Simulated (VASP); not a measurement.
Here is a VASP 6.6.1 calculation.

Contents of INCAR:

```
SYSTEM = ScAl
PREC = Accurate
ENCUT = 520
EDIFF = 1E-6
ISMEAR = 0
SIGMA = 0.1
LREAL = .FALSE.
LASPH = .TRUE.
NELM = 60
ALGO = Normal
ISIF = 2
LWAVE = .FALSE.
LCHARG = .FALSE.
GGA = PE
NBANDS = 14
```

File KPOINTS:

```
Automatic mesh
0
G
  6 6 6
  0 0 0
```

Contents of POSCAR:

```
ScAl
1.0
    0.0000000000      2.3981439000      2.3981439000
    2.3981439000      0.0000000000      2.3981439000
    2.3981439000      2.3981439000      0.0000000000
Sc Al
1 1
Direct
    0.5000000000      0.5000000000      0.5000000000
    0.0000000000      0.0000000000      0.0000000000
```

Potentials or basis: VASP PAW PBE potentials, release 64 (Sc_sv, Al).

Run with:

```sh
$ cat potpaw_PBE.64/Sc_sv/POTCAR potpaw_PBE.64/Al/POTCAR > POTCAR
$ mpirun -np 1 vasp_std > vasp.out
```

Problem. What does it give for the pressure?

Solution. 65.6 GPa.

Problem. Predict the band gap on the k mesh.

Solution. Zero (bands 7 and 8 overlap by 1.21 eV).

Caveat: the k points lie up to 0.38 Å⁻¹ apart, too coarse for converged energies and pressures of a metal.

A run of the PBE single point behind this (2 atoms in its input) needed 7.9 s of wall time on one MPI rank of Intel Xeon Platinum 8488C (Sapphire Rapids). The host was shared with other jobs.
